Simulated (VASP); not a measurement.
Write the native input for VASP 6.6.1 that does the following.

* Task: single point
* Functional: PBE
* Potentials or basis: VASP PAW PBE potentials, release 64 (Mg, S)
* Cutoff: 520 eV
* k mesh: 12 × 12 × 7
* Occupations: fermi-dirac, width 0.05 eV
* Spin: no spin polarisation
* Dipole correction: no
* k mesh for the DOS: 18 × 18 × 11
* Occupations for the DOS: tetrahedron
* Further INCAR settings: ALGO = Normal; EDIFF = 1e-06

MgS (wurtzite type):

```xyz
4
Lattice="4.0543 0.0000 0.0000 -2.0272 3.5111 0.0000 0.0000 0.0000 6.4920" Properties=species:S:1:pos:R:3 pbc="T T T"
Mg    0.0000    2.3408   -0.0157
Mg    2.0272    1.1704    3.2303
S     0.0000    2.3408    2.4567
S     2.0272    1.1704    5.7027
```

The input as run:

POSCAR

```
MgS
1.0
    4.0543051470      0.0000000000      0.0000000000
   -2.0271525735      3.5111312520      0.0000000000
    0.0000000000      0.0000000000      6.4920221308
Mg S
2 2
Direct
    0.3333333333      0.6666666667     -0.0024209933
    0.6666666667      0.3333333333      0.4975790067
    0.3333333333      0.6666666667      0.3784209933
    0.6666666667      0.3333333333      0.8784209933
```

INCAR.step1

```
SYSTEM = MgS
  ALGO = Normal
  EDIFF = 1E-6
  ENCUT = 520
  GGA = PE
  ISIF = 2
  ISMEAR = -1
  LASPH = .True.
  LCHARG = .True.
  LREAL = .False.
  LWAVE = .False.
  NBANDS = 16
  NELM = 60
  PREC = Accurate
  SIGMA = 0.05
```

KPOINTS.step1

```
k-points
0
Gamma
  12 12 7
  0 0 0
```

INCAR.step2

```
SYSTEM = MgS
  ALGO = Normal
  EDIFF = 1E-6
  ENCUT = 520
  GGA = PE
  ICHARG = 11
  ISIF = 2
  ISMEAR = -5
  LASPH = .True.
  LCHARG = .False.
  LORBIT = 10
  LREAL = .False.
  LWAVE = .False.
  NEDOS = 1001
  NELM = 60
  PREC = Accurate
  SIGMA = 0.05
```

KPOINTS.step2

```
k-points
0
Gamma
  18 18 11
  0 0 0
```

Potentials or basis: VASP PAW PBE potentials, release 64 (Mg, S).

Command:

```bash
$ cat potpaw_PBE.64/Mg/POTCAR potpaw_PBE.64/S/POTCAR > POTCAR
$ cp INCAR.step1 INCAR
$ cp KPOINTS.step1 KPOINTS
$ mpirun -np 1 vasp_std > vasp.out
$ cp INCAR.step2 INCAR
$ cp KPOINTS.step2 KPOINTS
$ mpirun -np 1 vasp_std > vasp.out
```

Results of the run:

The valence electrons inside the program's atomic spheres are Mg 0.34; S 3.81.

It took 100 s on 1 thread of Intel(R) Xeon(R) 6975P-C (Granite Rapids), with other jobs on the host, peak memory 0.37 GiB.
